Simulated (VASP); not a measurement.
# CeB3Pd2 in VASP: single point with PBE

Aim: the single point of CeB3Pd2 with PBE.

Program: VASP 6.6.1. These are calculated values, not measurements. Logs are shortened: lines on timing, memory, paths and dates and some standing lists are left out, and cuts for length are marked.

## (1) The cell of the first run

The typed cell holds 6 atoms: a = 4.834 Å, b = 4.834 Å, c = 3.811 Å, α = 90.00°, β = 90.00°, γ = 120.00°.

## (2) Single point, PBE

INCAR

```
PREC = Accurate
ENCUT = 500
EDIFF = 1E-6
ISMEAR = -1
SIGMA = 0.0951
LREAL = F
LASPH = T
NELM = 200
ALGO = Normal
ISIF = 2
LWAVE = F
LCHARG = F
GGA = PE
NBANDS = 30
GGA_COMPAT = F
LMAXMIX = 6
```

KPOINTS

```
regular mesh
0
Gamma
  6 6 6
```

POSCAR

```
CeB3Pd2
1.0
    4.8344890000      0.0000000000      0.0000000000
   -2.4172440000      4.1867930000      0.0000000000
    0.0000000000      0.0000000000      3.8107940000
Pd Ce B
2 1 3
Direct
    0.3333000000      0.6667000000      0.0000000000
    0.6666000000      0.3333000000      0.0000000000
    0.0000000000      0.0000000000      0.0000000000
    0.5000000000      0.0000000000      0.5000000000
    0.5000000000      0.5000000000      0.5000000000
    0.0000000000      0.5000000000      0.5000000000
```

Potentials or basis: VASP PAW PBE potentials, release 64 (Pd, Ce, B).

Launch:

```bash
> cat potpaw_PBE.64/Pd/POTCAR potpaw_PBE.64/Ce/POTCAR potpaw_PBE.64/B/POTCAR > POTCAR
> mpirun -np 1 vasp_std > vasp.out
```

OUTCAR:

```text
PREC = Accurate
   ENCUT = 500
   EDIFF = 1E-6
   ISMEAR = -1
   LREAL = F
   LASPH = T
   NELM = 200
   ISIF = 2
   GGA = PE

 ion  position               nearest neighbor table
   1  0.333  0.667  0.000-   6 2.36   6 2.36   4 2.36   4 2.36   5 2.36   5 2.36   3 2.79   2 2.79
                             2 2.79   3 2.79   2 2.79   3 2.79
   2  0.667  0.333  0.000-   5 2.36   5 2.36   4 2.36   4 2.36   6 2.36   6 2.36   3 2.79   1 2.79
                             3 2.79   1 2.79   1 2.79   3 2.79
   3  0.000  0.000  0.000-   1 2.79   2 2.79   2 2.79   1 2.79   1 2.79   2 2.79
   4  0.500  0.000  0.500-   2 2.36   2 2.36   1 2.36   1 2.36
   5  0.500  0.500  0.500-   2 2.36   2 2.36   1 2.36   1 2.36
   6  0.000  0.500  0.500-   1 2.36   1 2.36   2 2.36   2 2.36

  LATTYP: Found a hexagonal cell.
 ALAT       =     4.8344890000
 C/A-ratio  =     0.7882516642

  Lattice vectors:

 A1 = (   4.8344890000,   0.0000000000,   0.0000000000)
 A2 = (  -2.4172440000,   4.1867930000,   0.0000000000)
 A3 = (   0.0000000000,   0.0000000000,   3.8107940000)

Analysis of symmetry for initial positions (statically):
=====================================================================
 Subroutine PRICEL returns:
 Original cell was already a primitive cell.

 Routine SETGRP: Setting up the symmetry group for a
 hexagonal supercell.

 Subroutine GETGRP returns: Found  4 space group operations
 (whereof  4 operations were pure point group operations)
 out of a pool of 24 trial point group operations.

The static configuration has the point symmetry C_2v.

Analysis of symmetry for dynamics (positions and initial velocities):
=====================================================================
 Subroutine PRICEL returns:
 Original cell was already a primitive cell.

 Routine SETGRP: Setting up the symmetry group for a
 hexagonal supercell.

 Subroutine GETGRP returns: Found  4 space group operations
 (whereof  4 operations were pure point group operations)
 out of a pool of 24 trial point group operations.

The dynamic configuration has the point symmetry C_2v.

 Subroutine INISYM returns: Found  4 space group operations
 (whereof  4 operations are pure point group operations),
 and found     1 'primitive' translations
[... 99 lines left out ...]
   LSORBIT =      F    spin-orbit coupling
   LASPH  =      T    aspherical Exc in radial PAW
   ENCUT  =  500.0 eV  36.75 Ry    6.06 a.u.   8.81  8.81  6.95*2*pi/ulx,y,z
   NELM   =    200;   NELMIN=  2; NELMDL= -5     # of ELM steps
   EDIFF  = 0.1E-05   stopping-criterion for ELM
   LREAL  =      F    real-space projection
   EDIFFG = 0.1E-04   stopping-criterion for IOM
   NSW    =      0    number of steps for IOM
   IBRION =     -1    ionic relax: 0-MD 1-quasi-New 2-CG
   NFREE  =      0    steps in history (QN), initial steepest desc. (CG)
   ISIF   =      2    stress and relaxation
   ISYM   =      2    0-nonsym 1-usesym 2-fastsym
   POTIM  = 0.5000    time-step for ionic-motion
   TEBEG  =    0.0;   TEEND  =   0.0 temperature during run
   PSTRESS=    0.0 pullay stress
   NELECT =      41.0000    total number of electrons
   NUPDOWN=      -1.0000    fix difference up-down
   EMIN   =  10.00;   EMAX   =-10.00  energy-range for DOS
   EFERMI =   0.00;   METHOD = LEGACY
   ISMEAR =    -1;   SIGMA  =   0.10  broadening in eV -4-tet -1-fermi 0-gaus
   EFERMI_NEDOS =   21; number of points for ismear=-14 and -15
   IALGO  =     38    algorithm
   IMIX   =      4    mixing-type and parameters
     AMIX     =   0.40;   BMIX     =  1.00
     AMIX_MAG =   1.60;   BMIX_MAG =  1.00
  volume/ion in A,a.u.               =      12.86        86.75
  Fermi-wavevector in a.u.,A,eV,Ry     =   1.326133  2.506027 23.927581  1.758628
  Thomas-Fermi vector in A             =   2.455542
   LORBIT       =      0    0 simple, 1 ext, 2 COOP (PROOUT), +10 PAW based schemes
   GGA     = PE    functional components
   LHFCALC =     F    Hartree Fock is set to
   AEXX    =    0.0000 exact exchange contribution
   IVDW    =     0    specifies the selected vdW correction
   LEPSILON=     F    determine dielectric tensor
   LRPA    =     F    only Hartree local field effects (RPA)
 non-spin polarized calculation
  energy-cutoff  :      500.00
  volume of cell :       77.13
 maximum number of plane-waves:      1994
   NGX = 17   NGY = 17   NGZ = 13

 number of electron      41.0000013 magnetization

 Free energy of the ion-electron system (eV)
  ---------------------------------------------------
  ext. energy  EPLUGINS =         0.00000000
  ---------------------------------------------------
  free energy    TOTEN  =       -35.24636403 eV

  energy without entropy =      -35.12580573  energy(sigma->0) =      -35.18608488

 E-fermi :   9.3661     XC(G=0): -12.3121

 val. band max:        9.3412284952   @ k =   0.3333   0.3333   0.3333
 cond. band min:       9.4290821702   @ k =   0.3333   0.0000   0.1667
 fundamental gap:      0.0878536750
 Fermi energy:         9.3660984112

 k-point     1 :       0.0000    0.0000    0.0000
  band No.  band energies     occupation
      1     -24.9385      2.00000
      2      -8.0754      2.00000
      3      -8.0752      2.00000
      4      -7.3744      2.00000
      5      -1.5945      2.00000
      6       2.4754      2.00000
[... 781 lines left out ...]
     29      11.3586      0.00000
     30      12.5887      0.00000

 [... further k-points ...]

------------------------ aborting loop because EDIFF is reached ----------------------------------------

  FORCE on cell =-STRESS in cart. coord.  units (eV):
  Direction    XX          YY          ZZ          XY          YZ          ZX
  --------------------------------------------------------------------------------------
  -------------------------------------------------------------------------------------
  Total        3.4098774      3.4090591     -4.4744350      0.0000004      0.0000000      0.0000000
  in kB       70.8274834     70.8104858    -92.9396959      0.0000085      0.0000000      0.0000000
  external PRESSURE =      16.2327578 kB  Pullay stress =       0.0000000 kB

 VOLUME and BASIS-vectors are now :
 -----------------------------------------------------------------------------
  energy-cutoff  :      500.00
  volume of cell :       77.13
      direct lattice vectors                 reciprocal lattice vectors
     4.834489000  0.000000000  0.000000000     0.206847094  0.119423123  0.000000000
    -2.417244000  4.186793000  0.000000000     0.000000000  0.238846296  0.000000000
     0.000000000  0.000000000  3.810794000     0.000000000  0.000000000  0.262412505

 POSITION                                       TOTAL-FORCE (eV/Angst)
 -----------------------------------------------------------------------------------
     -0.00024      2.79133      0.00000         0.001602     -0.002468      0.000000
      2.41700      1.39546      0.00000         0.001602      0.002468      0.000000
      0.00000      0.00000      0.00000        -0.003059      0.000000      0.000000
      2.41724      0.00000      1.90540         0.000525      0.000000      0.000000
      1.20862      2.09340      1.90540        -0.000335      0.000495      0.000000
     -1.20862      2.09340      1.90540        -0.000335     -0.000495      0.000000
 -----------------------------------------------------------------------------------
    total drift:                                0.000012     -0.000000     -0.000000

  FREE ENERGIE OF THE ION-ELECTRON SYSTEM (eV)
  ---------------------------------------------------
  free  energy   TOTEN  =       -35.2463640344 eV

  energy  without entropy=      -35.1258057302  energy(sigma->0) =      -35.18608488
```

OSZICAR:

```text
N       E                     dE             d eps       ncg     rms          rms(c)
DAV:   1     0.296376165167E+03    0.29638E+03   -0.17551E+04  3128   0.155E+03
DAV:   2     0.410808482230E+01   -0.29227E+03   -0.26660E+03  3596   0.312E+02
DAV:   3    -0.358366460073E+02   -0.39945E+02   -0.36202E+02  4144   0.104E+02
DAV:   4    -0.376132181011E+02   -0.17766E+01   -0.17363E+01  4514   0.224E+01
DAV:   5    -0.377347902052E+02   -0.12157E+00   -0.12136E+00  5160   0.475E+00    0.247E+01
DAV:   6    -0.358980856342E+02    0.18367E+01   -0.24098E+01  3836   0.317E+01    0.122E+01
DAV:   7    -0.353497383612E+02    0.54835E+00   -0.46649E+00  3950   0.178E+01    0.550E+00
DAV:   8    -0.358666901534E+02   -0.51695E+00   -0.19574E+00  4622   0.154E+01    0.772E+00
DAV:   9    -0.352965158041E+02    0.57017E+00   -0.55773E-01  4292   0.665E+00    0.264E+00
DAV:  10    -0.352933979428E+02    0.31179E-02   -0.37655E-01  4904   0.477E+00    0.267E+00
DAV:  11    -0.352503748111E+02    0.43023E-01   -0.51960E-02  4656   0.214E+00    0.852E-01
DAV:  12    -0.352499068396E+02    0.46797E-03   -0.22401E-03  4260   0.226E-01    0.748E-01
DAV:  13    -0.352465924883E+02    0.33144E-02   -0.28574E-03  4376   0.531E-01    0.171E-01
DAV:  14    -0.352463651441E+02    0.22734E-03   -0.50881E-04  4902   0.166E-01    0.285E-02
DAV:  15    -0.352463657535E+02   -0.60944E-06   -0.31726E-05  4946   0.247E-02    0.151E-02
DAV:  16    -0.352463691553E+02   -0.34018E-05   -0.15906E-05  3972   0.403E-02    0.237E-02
DAV:  17    -0.352463645198E+02    0.46355E-05   -0.36912E-06  3322   0.194E-02    0.739E-03
DAV:  18    -0.352463640344E+02    0.48535E-06   -0.59722E-07  1764   0.581E-03
   1 F= -.35246364E+02 E0= -.35186085E+02  d E =-.120558E+00
```

It took 2.7 min on 1 thread of Intel Xeon (Emerald Rapids), shared host; peak memory 0.27 GiB.

What came out:

```yaml
Free_energy: -35.2464 eV
Pressure: 1.6 GPa
Largest_force: 0.003 eV/Å
Band_gap_on_the_k_mesh: zero (an odd number of electrons rules out a gap without spin polarisation)
```

Forces on the atoms (eV/Å):
```
Pd   0.002 -0.002  0.000
Pd   0.002  0.002  0.000
Ce  -0.003  0.000  0.000
B    0.001  0.000  0.000
B    0.000  0.000  0.000
B    0.000  0.000  0.000
```

Levels at points of the mesh, in eV from the Fermi level:
| k point | band 16 | band 17 | band 18 | band 19 | band 20 | band 21 | band 22 | band 23 | band 24 | band 25 |
| --- | --- | --- | --- | --- | --- | --- | --- | --- | --- | --- |
| (0.00, 0.00, 0.00) | -2.98 | -2.98 | -2.02 | -1.43 | -1.43 | -0.91 | 0.11 | 0.44 | 0.69 | 0.69 |
| (0.50, 0.00, 0.00) | -3.26 | -2.25 | -2.07 | -0.47 | 0.30 | 0.31 | 0.37 | 0.61 | 0.64 | 0.74 |
| (0.00, 0.50, 0.00) | -3.26 | -2.25 | -2.07 | -0.46 | 0.30 | 0.31 | 0.37 | 0.61 | 0.64 | 0.74 |
| (0.00, 0.00, 0.50) | -3.17 | -3.17 | -1.17 | -1.17 | -0.79 | -0.79 | 0.18 | 0.49 | 0.50 | 0.54 |
| (0.50, 0.00, 0.50) | -3.63 | -3.17 | -1.76 | -0.55 | -0.53 | 0.25 | 0.45 | 0.55 | 0.67 | 0.72 |
| (0.00, 0.50, 0.50) | -3.62 | -3.17 | -1.76 | -0.55 | -0.53 | 0.25 | 0.45 | 0.55 | 0.67 | 0.72 |

Caveat: the stress differs along the axes, from -9 to 7 GPa; spin-orbit coupling is left out, which moves the levels of the heavy elements; an odd number of electrons without spin polarisation forces a metal; a magnetic or distorted state may lie lower; semilocal functionals describe open f shells poorly, which spoils levels, moments and volumes. Spin polarisation is off, so any magnetic state and its effect on volume and gap are missing.

The gap in the log of VASP goes by the Fermi energy; the results here count the filled bands.